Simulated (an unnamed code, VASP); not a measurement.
## One calculation of TeAs2, two programs

```
CELL_PARAMETERS angstrom
-3.55645 3.55645 2.94052
3.55645 -3.55645 2.94052
3.55645 3.55645 -2.94052
ATOMIC_POSITIONS crystal
Te 0.75000 0.25000 0.50000
Te 0.00000 0.00000 0.00000
As 0.37500 0.62500 0.25000
As 0.37500 0.12500 0.75000
As 0.37500 0.62500 0.75000
As 0.87500 0.62500 0.25000
```

Alike in both runs: task single point; functional PBEsol; k mesh 8 × 8 × 8; occupations fermi-dirac, width 0.1 eV; no spin polarisation.

|  | VASP | unnamed code |
| --- | --- | --- |
| version | VASP 6.6.1 | unnamed code |
| potentials or method | VASP PAW PBE potentials, release 64 (Te, As) | scalar-relativistic, plane waves, PAW |
| plane-wave cutoff (eV) | 520 | 420 |
| valence electrons in the cell | 32 | 92 |

```csv
,VASP,unnamed code,unnamed code less VASP
gap on the k mesh at the Fermi level (eV),none,none,-
pressure (GPa),-3.6,-3.7,-0.10
"traceless stress, the component that is largest in VASP (GPa)",-0.91,-0.97,-0.051
```

VASP's potentials were made for PBE, not for PBEsol. A gap of «none» marks a metal or a gap that the smearing closes. The functional is the same, so the differences come from potentials, cutoffs and numerics. VASP's potentials hold 32 valence electrons a cell and the unnamed code's 92, so a difference there can come from the potentials and not from the codes.

Spin-orbit coupling is off throughout.

How long it took:

|  | VASP | unnamed code |
| --- | --- | --- |
| wall time | not given | 11 s |
| run on | 1 core | 1 thread |
| processor | Intel Xeon 8259CL | AMD EPYC 9R45 (Zen 5) |
| launch command | `mpirun -np 1 vasp_std > vasp.out` | `dft run input.yaml --threads 1 --pin off --max-ram 2560MiB --backend cpu --events-out ev --progress --plain --runs-dir out` |

Each time is that of a single run on a host shared with other jobs, which can slow it. A run may also have computed things that aren't shown. The unnamed code was a development build.
